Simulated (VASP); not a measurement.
## Cu: relaxation of cell and atoms with BLYP

Crystal: Cu.

```
Cu
1.0
     2.53410    0.00000    0.00000
    -1.26705    2.19459    0.00000
     0.00000    0.00000    4.11257
Cu
2
Cartesian
  1.2670 0.7315 3.0844
  0.0000 1.4631 1.0281
```

This isn't the form of Cu at room conditions, which is fcc.

```yaml
Program: VASP 6.6.1
Task: relaxation of cell and atoms
Functional: BLYP
Potentials_or_basis: VASP PAW PBE potentials, release 64 (Cu_sv_GW)
Cutoff: 820 eV
k_mesh: 12 × 12 × 7
Occupations: fermi-dirac, width 0.05 eV
Spin: no spin polarisation
Dipole_correction: no
Further_INCAR_settings: ALGO = Normal; EDIFF = 1e-07; IBRION = 2; EDIFFG = -0.01; NSW = 60; ISIF = 3
```

* Relaxed volume: 12.49 Å³/atom
* Relaxed cell: a = 2.615 Å, b = 2.615 Å, c = 4.218 Å, α = 90.00°, β = 90.00°, γ = 120.00°
* Space group after relaxing (to 0.1 Å): P6_3/mmc (No. 194)
* Energy gained by relaxing: 45.3 meV/atom
* Ionic steps: 11
* Pressure after relaxing: 0.0 GPa
* Band gap on the k mesh: zero (bands 19 and 20 overlap by 5.73 eV)

Stress tensor (GPa, compression positive):
```
-0.10  0.00  0.00
 0.00 -0.10  0.00
 0.00  0.00  0.06
```

The path:
```
step  energy change (eV)  largest force (eV/Å)  pressure (GPa)  volume (Å³)
   1              0.0000                0.0000           14.70        22.87
   2             -0.0544                0.0000           -7.36        26.52
   3             -0.0905                0.0000           -0.28        25.01
   4             -0.0905                0.0000           -0.05        24.96
   5             -0.0905                0.0000            0.19        24.92
   6             -0.0906                0.0000            0.33        24.92
   7             -0.0906                0.0000            0.27        24.93
   8             -0.0907                0.0000           -0.29        25.02
   9             -0.0907                0.0000           -0.10        24.99
  10             -0.0907                0.0000            0.04        24.97
  11             -0.0907                0.0000           -0.05        24.98
```

Final structure:
```
Cu
1.0
     2.61499    0.00000    0.00000
    -1.30750    2.26465    0.00000
     0.00000    0.00000    4.21772
Cu
2
Direct
  0.66667 0.33333 0.75000
  0.33333 0.66667 0.25000
```

Levels at points of the mesh, in eV from the Fermi level:
```csv
k point,band 17,band 18,band 19,band 20,band 21,band 22
"(0.00, 0.00, 0.00)",-2.45,-1.72,-1.72,-0.58,3.60,20.49
"(0.50, 0.00, 0.00)",-1.58,-1.54,0.05,1.40,7.61,7.85
```

Wall time 13 min on 1 thread of Intel(R) Xeon(R) 6975P-C (Granite Rapids), on a shared host, peak memory 0.23 GiB.

Caveat: the PAW data sets were made with another functional, which shifts forces and pressure a little.
